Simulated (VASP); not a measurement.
A run of VASP 6.6.1 is set up as follows.

The input INCAR:

```
ALGO = Normal ; EDIFF = 1E-6
ENCUT = 600 ; GGA_COMPAT = F
ISIF = 2 ; ISMEAR = 0
LASPH = T ; LCHARG = F
LREAL = F ; LWAVE = F
NBANDS = 28 ; NELM = 120
PREC = Accurate ; SIGMA = 0.1
```

The input KPOINTS:

```
k-points
0
Gamma
  4 4 4
```

POSCAR

```
BaTiO3
1.0
    3.9351221480      0.0000000000      0.0000000000
    0.0000000000      3.9351221480      0.0000000000
    0.0000000000      0.0000000000      3.9351221480
Ba O Ti
1 3 1
Direct
    0.0000000000      0.0000000000      0.0000000000
    0.5000000000      0.5000000000      0.0000000000
    0.0000000000      0.5000000000      0.5000000000
    0.5000000000      0.0000000000      0.5000000000
    0.5000000000      0.5000000000      0.5000000000
```

Potentials or basis: VASP PAW LDA potentials, release 64 (Ba_sv, O, Ti_sv).

Command:

```bash
$ cat potpaw_LDA.64/Ba_sv/POTCAR potpaw_LDA.64/O/POTCAR potpaw_LDA.64/Ti_sv/POTCAR > POTCAR
$ mpirun -np 1 vasp_std > vasp.out
```

Q: Predict the band gap on the k mesh.

A: 1.73 eV (least direct gap 1.82 eV).

Q: Predict the pressure.

A: 2.3 GPa.

Caveat: spin-orbit coupling is left out, which moves the levels of the heavy elements. A k mesh can miss the band edges.

A run of the LDA single point behind this (5 atoms in its input) needed 15 s of wall time on one MPI rank of Intel Xeon 8481C. The host was shared, so the time is rough.
